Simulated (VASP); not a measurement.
# TiB (P6_3/mmc) in VASP: further runs

The runs below take TiB through single point, with PBEsol.

All numbers are computed with VASP 6.6.1; they aren't measurements. Logs are shortened: lines on timing, memory, paths and dates and some standing lists are left out, and cuts for length are marked.

### 1 The cell of the first run

The structure is hexagonal, space group P6_3/mmc (No. 194). The conventional cell has a = 3.083 Å, b = 3.083 Å, c = 5.891 Å, α = 90.00°, β = 90.00°, γ = 120.00°. Within 3.1 Å of Ti (site symmetry -3m) lie 6 B at 2.31 Å and 8 Ti at 2.95 to 3.08 Å. Within 3.1 Å of B (site symmetry -6m2) lie 6 Ti at 2.31 Å and 6 B at 3.08 Å.

### 2 Single point, PBEsol

Contents of INCAR:

```
PREC = Accurate
ENCUT = 500
EDIFF = 1E-6
ISMEAR = -1
SIGMA = 0.05
LREAL = F
LASPH = T
NELM = 120
ALGO = Normal
ISIF = 2
LWAVE = F
LCHARG = F
GGA = PS
NBANDS = 23
GGA_COMPAT = F
```

Contents of KPOINTS:

```
regular mesh
0
Gamma
  9 9 4
```

Contents of POSCAR:

```
TiB
1.0
    3.0831378268      0.0000000000      0.0000000000
   -1.5415689134      2.6700756814      0.0000000000
    0.0000000000      0.0000000000      5.8910987816
Ti B
2 2
Direct
    0.0000000000      0.0000000000      0.0000000000
    0.0000000000      0.0000000000      0.5000000000
    0.3333333333      0.6666666667      0.2500000000
    0.6666666667      0.3333333333      0.7500000000
```

Potentials or basis: VASP PAW PBE potentials, release 64 (Ti_sv, B).

On the command line:

```bash
$ cat potpaw_PBE.64/Ti_sv/POTCAR potpaw_PBE.64/B/POTCAR > POTCAR
$ mpirun -np 1 vasp_std > vasp.out
```

OUTCAR:

```text
PREC = Accurate
   ENCUT = 500
   EDIFF = 1E-6
   ISMEAR = -1
   LREAL = F
   LASPH = T
   NELM = 120
   ISIF = 2
   GGA = PS

 ion  position               nearest neighbor table
   1  0.000  0.000  0.000-   3 2.31   4 2.31   4 2.31   3 2.31   4 2.31   3 2.31
   2  0.000  0.000  0.500-   3 2.31   4 2.31   4 2.31   3 2.31   4 2.31   3 2.31
   3  0.333  0.667  0.250-   1 2.31   2 2.31   1 2.31   2 2.31   1 2.31   2 2.31
   4  0.667  0.333  0.750-   1 2.31   2 2.31   1 2.31   2 2.31   1 2.31   2 2.31

  LATTYP: Found a hexagonal cell.
 ALAT       =     3.0831378268
 C/A-ratio  =     1.9107477877

  Lattice vectors:

 A1 = (   3.0831378268,   0.0000000000,   0.0000000000)
 A2 = (  -1.5415689134,   2.6700756814,   0.0000000000)
 A3 = (   0.0000000000,   0.0000000000,   5.8910987816)

Analysis of symmetry for initial positions (statically):
=====================================================================
 Subroutine PRICEL returns:
 Original cell was already a primitive cell.

 Routine SETGRP: Setting up the symmetry group for a
 hexagonal supercell.

 Subroutine GETGRP returns: Found 24 space group operations
 (whereof 12 operations were pure point group operations)
 out of a pool of 24 trial point group operations.

The static configuration has the point symmetry D_3d.
 The point group associated with its full space group is D_6h.

Analysis of symmetry for dynamics (positions and initial velocities):
=====================================================================
 Subroutine PRICEL returns:
 Original cell was already a primitive cell.

 Routine SETGRP: Setting up the symmetry group for a
 hexagonal supercell.

 Subroutine GETGRP returns: Found 24 space group operations
 (whereof 12 operations were pure point group operations)
 out of a pool of 24 trial point group operations.

The dynamic configuration has the point symmetry D_3d.
 The point group associated with its full space group is D_6h.

 Subroutine INISYM returns: Found 24 space group operations
 (whereof 12 operations are pure point group operations),
 and found     1 'primitive' translations

----------------------------------------------------------------------------------------

                                     Primitive cell

  volume of cell :      48.4968

  direct lattice vectors                    reciprocal lattice vectors
     3.083137827  0.000000000  0.000000000     0.324344890  0.187260610  0.000000000
    -1.541568913  2.670075681  0.000000000     0.000000000  0.374521219  0.000000000
     0.000000000  0.000000000  5.891098782     0.000000000  0.000000000  0.169747620

  length of vectors
     3.083137827  3.083137827  5.891098782     0.374521219  0.374521219  0.169747620

  position of ions in fractional coordinates (direct lattice)
     0.000000000  0.000000000  0.000000000
     0.000000000  0.000000000  0.500000000
     0.333333333  0.666666667  0.250000000
     0.666666667  0.333333333  0.750000000

  ion indices of the primitive-cell ions
   primitive index   ion index
                 1           1
                 2           2
                 3           3
                 4           4

----------------------------------------------------------------------------------------

 KPOINTS: regular mesh

Automatic generation of k-mesh.
 Grid dimensions read from file:
 generate k-points for:    9    9    4

 Generating k-lattice:

  Cartesian coordinates                     Fractional coordinates (reciprocal lattice)
     0.036038321  0.020806734  0.000000000     0.111111111  0.000000000  0.000000000
     0.000000000  0.041613469  0.000000000     0.000000000  0.111111111  0.000000000
     0.000000000  0.000000000  0.042436905     0.000000000  0.000000000  0.250000000

  Length of vectors
     0.041613469  0.041613469  0.042436905

  Shift w.r.t. Gamma in fractional coordinates (k-lattice)
     0.000000000  0.000000000  0.000000000

 Subroutine IBZKPT returns following result:
 ===========================================

 Found     36 irreducible k-points:

 Following reciprocal coordinates:
            Coordinates               Weight
  0.000000  0.000000  0.000000      1.000000
  0.111111  0.000000  0.000000      6.000000
  0.222222  0.000000  0.000000      6.000000
  0.333333  0.000000  0.000000      6.000000
  0.444444  0.000000  0.000000      6.000000
  0.111111  0.111111  0.000000      6.000000
[... 16 lines left out ...]
  0.333333  0.222222  0.250000     24.000000
  0.333333  0.333333  0.250000      4.000000
 [... further k-points ...]
   k-points           NKPTS =     36   k-points in BZ     NKDIM =     36   number of bands    NBANDS=     23
   number of dos      NEDOS =    301   number of ions     NIONS =      4
   total plane-waves  NPLWV =  27648
   dimension x,y,z NGX =    24 NGY =   24 NGZ =   48
   dimension x,y,z NGXF=    48 NGYF=   48 NGZF=   96
   ions per type =               2   2
   NGX,Y,Z   is equivalent  to a cutoff of  12.94, 12.94, 13.55 a.u.
   NGXF,Y,Z  is equivalent  to a cutoff of  25.88, 25.88, 27.09 a.u.
 SYSTEM =  unknown system
   PREC   = accura    normal or accurate (medium, high low for compatibility)
   ISTART =      0    job   : 0-new  1-cont  2-samecut
   ICHARG =      2    charge: 1-file 2-atom 10-const
   ISPIN  =      1    spin polarized calculation?
   LNONCOLLINEAR =      F non collinear calculations
   LSORBIT =      F    spin-orbit coupling
   LASPH  =      T    aspherical Exc in radial PAW
   ENCUT  =  500.0 eV  36.75 Ry    6.06 a.u.   5.62  5.62 10.74*2*pi/ulx,y,z
   NELM   =    120;   NELMIN=  2; NELMDL= -5     # of ELM steps
   EDIFF  = 0.1E-05   stopping-criterion for ELM
   LREAL  =      F    real-space projection
   EDIFFG = 0.1E-04   stopping-criterion for IOM
   NSW    =      0    number of steps for IOM
   IBRION =     -1    ionic relax: 0-MD 1-quasi-New 2-CG
   NFREE  =      0    steps in history (QN), initial steepest desc. (CG)
   ISIF   =      2    stress and relaxation
   ISYM   =      2    0-nonsym 1-usesym 2-fastsym
   POTIM  = 0.5000    time-step for ionic-motion
   TEBEG  =    0.0;   TEEND  =   0.0 temperature during run
   PSTRESS=    0.0 pullay stress
   NELECT =      30.0000    total number of electrons
   NUPDOWN=      -1.0000    fix difference up-down
   EMIN   =  10.00;   EMAX   =-10.00  energy-range for DOS
   EFERMI =   0.00;   METHOD = LEGACY
   ISMEAR =    -1;   SIGMA  =   0.05  broadening in eV -4-tet -1-fermi 0-gaus
   EFERMI_NEDOS =   21; number of points for ismear=-14 and -15
   IALGO  =     38    algorithm
   IMIX   =      4    mixing-type and parameters
     AMIX     =   0.40;   BMIX     =  1.00
     AMIX_MAG =   1.60;   BMIX_MAG =  1.00
  volume/ion in A,a.u.               =      12.12        81.82
  Fermi-wavevector in a.u.,A,eV,Ry     =   1.394904  2.635986 26.473632  1.945757
  Thomas-Fermi vector in A             =   2.518408
   LORBIT       =      0    0 simple, 1 ext, 2 COOP (PROOUT), +10 PAW based schemes
   GGA     = PS    functional components
   LHFCALC =     F    Hartree Fock is set to
   AEXX    =    0.0000 exact exchange contribution
   IVDW    =     0    specifies the selected vdW correction
   LEPSILON=     F    determine dielectric tensor
   LRPA    =     F    only Hartree local field effects (RPA)
 non-spin polarized calculation
  energy-cutoff  :      500.00
  volume of cell :       48.50
 maximum number of plane-waves:      1258
 NGX is ok and might be reduce to    24

 number of electron      29.9999996 magnetization

 Free energy of the ion-electron system (eV)
  ---------------------------------------------------
  ext. energy  EPLUGINS =         0.00000000
  ---------------------------------------------------
  free energy    TOTEN  =       -30.56721125 eV

  energy without entropy =      -30.53415448  energy(sigma->0) =      -30.55068286

 E-fermi :   6.9222     XC(G=0): -11.8296

 val. band max:        6.9203568533   @ k =   0.3333   0.2222   0.2500
 cond. band min:       6.9304513194   @ k =   0.1111   0.0000   0.5000
 fundamental gap:      0.0100944661
 Fermi energy:         6.9222217895

 k-point     1 :       0.0000    0.0000    0.0000
  band No.  band energies     occupation
      1     -48.9993      2.00000
      2     -48.9609      2.00000
      3     -25.4806      2.00000
      4     -25.2261      2.00000
      5     -25.2261      2.00000
      6     -25.1922      2.00000
[... 15 lines left out ...]
     22      11.2940      0.00000
     23      11.7891      0.00000

 k-point     2 :       0.1111    0.0000    0.0000
  band No.  band energies     occupation
      1     -48.9942      2.00000
      2     -48.9560      2.00000
      3     -25.4725      2.00000
      4     -25.2657      2.00000
      5     -25.2353      2.00000
      6     -25.2293      2.00000
[... 15 lines left out ...]
     22      11.4251      0.00000
     23      11.6702      0.00000

 k-point     3 :       0.2222    0.0000    0.0000
  band No.  band energies     occupation
      1     -48.9813      2.00000
      2     -48.9435      2.00000
      3     -25.4522      2.00000
      4     -25.3648      2.00000
      5     -25.3225      2.00000
      6     -25.2583      2.00000
[... 15 lines left out ...]
     22      11.4987      0.00000
     23      11.9836      0.00000
[... 495 lines left out ...]
 k-point    23 :       0.3333    0.2222    0.2500
  band No.  band energies     occupation
      1     -48.9473      2.00000
      2     -48.9212      2.00000
      3     -25.4988      2.00000
      4     -25.4628      2.00000
      5     -25.3770      2.00000
      6     -25.3583      2.00000
[... 15 lines left out ...]
     22      11.2050      0.00000
     23      11.5668      0.00000

 k-point    24 :       0.3333    0.3333    0.2500
  band No.  band energies     occupation
      1     -48.9447      2.00000
      2     -48.9187      2.00000
      3     -25.4498      2.00000
      4     -25.4498      2.00000
      5     -25.4157      2.00000
      6     -25.4157      2.00000
[... 15 lines left out ...]
     22      10.8196      0.00000
     23      12.5344      0.00000

 [... further k-points ...]

------------------------ aborting loop because EDIFF is reached ----------------------------------------

  FORCE on cell =-STRESS in cart. coord.  units (eV):
  Direction    XX          YY          ZZ          XY          YZ          ZX
  --------------------------------------------------------------------------------------
  -------------------------------------------------------------------------------------
  Total       -0.6687271     -0.6687271     -0.7306608     -0.0000000     -0.0000000      0.0000000
  in kB      -22.0925941    -22.0925941    -24.1386830     -0.0000000     -0.0000000      0.0000000
  external PRESSURE =     -22.7746237 kB  Pullay stress =       0.0000000 kB

 VOLUME and BASIS-vectors are now :
 -----------------------------------------------------------------------------
  energy-cutoff  :      500.00
  volume of cell :       48.50
      direct lattice vectors                 reciprocal lattice vectors
     3.083137827  0.000000000  0.000000000     0.324344890  0.187260610  0.000000000
    -1.541568913  2.670075681  0.000000000     0.000000000  0.374521219  0.000000000
     0.000000000  0.000000000  5.891098782     0.000000000  0.000000000  0.169747620

 POSITION                                       TOTAL-FORCE (eV/Angst)
 -----------------------------------------------------------------------------------
      0.00000      0.00000      0.00000         0.000000     -0.000000      0.000000
      0.00000      0.00000      2.94555         0.000000     -0.000000      0.000000
     -0.00000      1.78005      1.47277        -0.000000     -0.000000      0.000000
      1.54157      0.89003      4.41832         0.000000      0.000000     -0.000000
 -----------------------------------------------------------------------------------
    total drift:                               -0.000000      0.000000      0.000000

  FREE ENERGIE OF THE ION-ELECTRON SYSTEM (eV)
  ---------------------------------------------------
  free  energy   TOTEN  =       -30.5672112496 eV

  energy  without entropy=      -30.5341544769  energy(sigma->0) =      -30.55068286
```

Run time: 24 s. Hardware: 1 thread of Intel Xeon (Emerald Rapids), shared host; peak memory 0.18 GiB.

What came out:

| Quantity | Value |
| --- | --- |
| Free energy | -30.5672 eV |
| Pressure | -2.3 GPa |
| Band gap on the k mesh | zero (bands 15 and 16 overlap by 2.65 eV) |

Levels at points of the mesh, in eV from the Fermi level:
| k point | band 13 | band 14 | band 15 | band 16 | band 17 | band 18 |
| --- | --- | --- | --- | --- | --- | --- |
| (0.00, 0.00, 0.00) | -0.35 | -0.35 | 1.49 | 1.49 | 1.76 | 1.76 |
| (0.00, 0.00, 0.50) | 0.40 | 0.40 | 0.40 | 0.40 | 2.29 | 2.29 |

Caveat: the PAW data sets were made with another functional, which shifts forces and pressure a little.

### 3 Single point, PBEsol

This run uses another cell than the first one, of 11.95 Å³/atom.

Contents of INCAR:

```
  ALGO = Normal
  EDIFF = 1E-6
  ENCUT = 500
  GGA = PS
  GGA_COMPAT = F
  ISIF = 2
  ISMEAR = -1
  LASPH = T
  LCHARG = F
  LREAL = F
  LWAVE = F
  NBANDS = 23
  NELM = 120
  PREC = Accurate
  SIGMA = 0.05
```

Contents of KPOINTS:

```
k-points
0
Gamma
  9 9 4
```

Contents of POSCAR:

```
TiB
1.0
    3.0678745183      0.0000000000      0.0000000000
   -1.5339372591      2.6568572685      0.0000000000
    0.0000000000      0.0000000000      5.8619344486
Ti B
2 2
Direct
    0.0000000000      0.0000000000      0.0000000000
    0.0000000000      0.0000000000      0.5000000000
    0.3333333333      0.6666666667      0.2500000000
    0.6666666667      0.3333333333      0.7500000000
```

Potentials or basis: VASP PAW PBE potentials, release 64 (Ti_sv, B).

On the command line:

```bash
$ cat potpaw_PBE.64/Ti_sv/POTCAR potpaw_PBE.64/B/POTCAR > POTCAR
$ mpirun -np 1 vasp_std > vasp.out
```

Wall time 17 s (1 thread of Intel Xeon 8481C, shared host); peak memory 0.18 GiB.

The run converged. Its results:

```yaml
Free_energy: -30.5720 eV
Pressure: 0.1 GPa
Band_gap_on_the_k_mesh: zero (bands 15 and 16 overlap by 2.69 eV)
```

Stress tensor (GPa, compression positive):
```
0.15 0.00 0.00
0.00 0.15 0.00
0.00 0.00 0.02
```

Levels at points of the mesh, in eV from the Fermi level:
| k point | band 12 | band 13 | band 14 | band 15 | band 16 | band 17 | band 18 | band 19 |
| --- | --- | --- | --- | --- | --- | --- | --- | --- |
| (0.00, 0.00, 0.00) | -0.55 | -0.37 | -0.37 | 1.52 | 1.52 | 1.78 | 1.78 | 3.02 |
| (0.00, 0.00, 0.50) | -1.80 | 0.41 | 0.41 | 0.41 | 0.41 | 2.33 | 2.33 | 2.33 |

Caveat: the PAW data sets were made with another functional, which shifts forces and pressure a little.

### 4 Single point, PBEsol

This run uses another cell than the first one, of 11.95 Å³/atom.

Contents of INCAR:

```
PREC = Accurate
ENCUT = 500
EDIFF = 1E-6
ISMEAR = -1
SIGMA = 0.05
LREAL = F
LASPH = T
NELM = 120
ALGO = Normal
ISIF = 2
LWAVE = F
LCHARG = F
GGA = PS
NBANDS = 23
GGA_COMPAT = F
```

Contents of KPOINTS:

```
Automatic mesh
0
Gamma
  10 10 6
```

POSCAR is that of step 3.

On the command line:

```bash
$ cat potpaw_PBE.64/Ti_sv/POTCAR potpaw_PBE.64/B/POTCAR > POTCAR
$ mpirun -np 1 vasp_std > vasp.out
```

Wall time 32 s (1 thread of Intel Xeon 8481C, shared host); peak memory 0.2 GiB.

Results (log left out):

- Free energy: -30.5742 eV
- Pressure: 0.0 GPa
- Band gap on the k mesh: zero (bands 15 and 16 overlap by 2.53 eV)

Levels at points of the mesh, in eV from the Fermi level:
```
           k point  band 12  band 13  band 14  band 15  band 16  band 17  band 18  band 19
(0.00, 0.00, 0.00)    -0.56    -0.38    -0.38     1.50     1.50     1.77     1.77     3.00
(0.50, 0.00, 0.00)    -2.25    -1.20    -0.74    -0.41     0.04     1.20     2.76     2.90
(0.00, 0.00, 0.50)    -1.81     0.39     0.39     0.39     0.39     2.32     2.32     2.32
(0.50, 0.00, 0.50)    -3.42    -0.84    -0.84     0.23     0.23     0.93     0.93     3.62
```

Caveat: the PAW data sets were made with another functional, which shifts forces and pressure a little.

### 5 The runs side by side

| cell | k mesh | gap on the mesh (eV) | pressure (GPa) |
| --- | --- | --- | --- |
| a = 3.083, b = 3.083, c = 5.891 Å, angles 90.0, 90.0, 120.0°, 4 atoms | 9 × 9 × 4 | none | -2.3 |
| a = 3.068, b = 3.068, c = 5.862 Å, angles 90.0, 90.0, 120.0°, 4 atoms | 9 × 9 × 4 | none | 0.1 |
| a = 3.068, b = 3.068, c = 5.862 Å, angles 90.0, 90.0, 120.0°, 4 atoms | 10 × 10 × 6 | none | 0.0 |

Alike in all rows: task single point; level PBEsol; potentials or basis VASP PAW PBE potentials, release 64 (Ti_sv, B); no spin polarisation; cutoff (eV) 500; smearing fermi-dirac 0.05 eV.

Caveats: the PAW data sets were made with another functional, which shifts forces and pressure a little.

Total energies depend on the potentials used, so only differences within one code and one set of settings carry meaning.
